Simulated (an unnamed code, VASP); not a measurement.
**One calculation of TaAs, two programs**

```
Ta As
1.0
    -1.75399    1.75399    5.97795
     1.75399   -1.75399    5.97795
     1.75399    1.75399   -5.97795
Ta As
2 2
Direct
  0.50001 0.00001 0.50000
  0.75001 0.75001 0.00000
  0.08259 0.58259 0.50000
  0.33259 0.33259 0.00000
```

Alike in both runs: task single point; functional r2SCAN; k mesh 8 × 8 × 8; occupations fermi-dirac, width 0.02 eV; no spin polarisation.

```csv
,VASP,unnamed code
version,VASP 6.6.1,unnamed code
potentials or method,"VASP PAW PBE potentials, release 64 (Ta_sv_GW, As_d)","plane waves, PAW"
plane-wave cutoff (eV),560,500
valence electrons in the cell,56,56
```

|  | VASP | unnamed code | unnamed code less VASP |
| --- | --- | --- | --- |
| pressure (GPa) | -10.1 | -9.7 | +0.45 |
| traceless stress, the component that is largest in VASP (GPa) | 1.05 | 1.03 | -0.018 |
| rms of the force components (eV/Å) | 0.018 | 0.018 | +0.0001 |

VASP's potentials were made for PBE, not for r2SCAN. Atom by atom the forces differ by 0.000 eV/Å (rms over components).

Spin-orbit coupling is off throughout.

How long it took:

|  | VASP | unnamed code |
| --- | --- | --- |
| wall time | not given | 16 s |
| run on | 1 core | 2 threads |
| processor | Intel Xeon 6975P-C (Granite Rapids) | Intel Xeon Platinum 8259CL (Skylake/Cascade Lake) |
| launch command | `mpirun -np 1 vasp_std > vasp.out` | `dft run input.yaml --threads 2 --pin off --max-ram 3686MiB --backend cpu --events-out ev --progress --plain --runs-dir out` |

Each run was timed once on a shared host, so it is rough. A run may also have computed things that aren't shown. The unnamed code was a development build. These times show the scale of the cost.
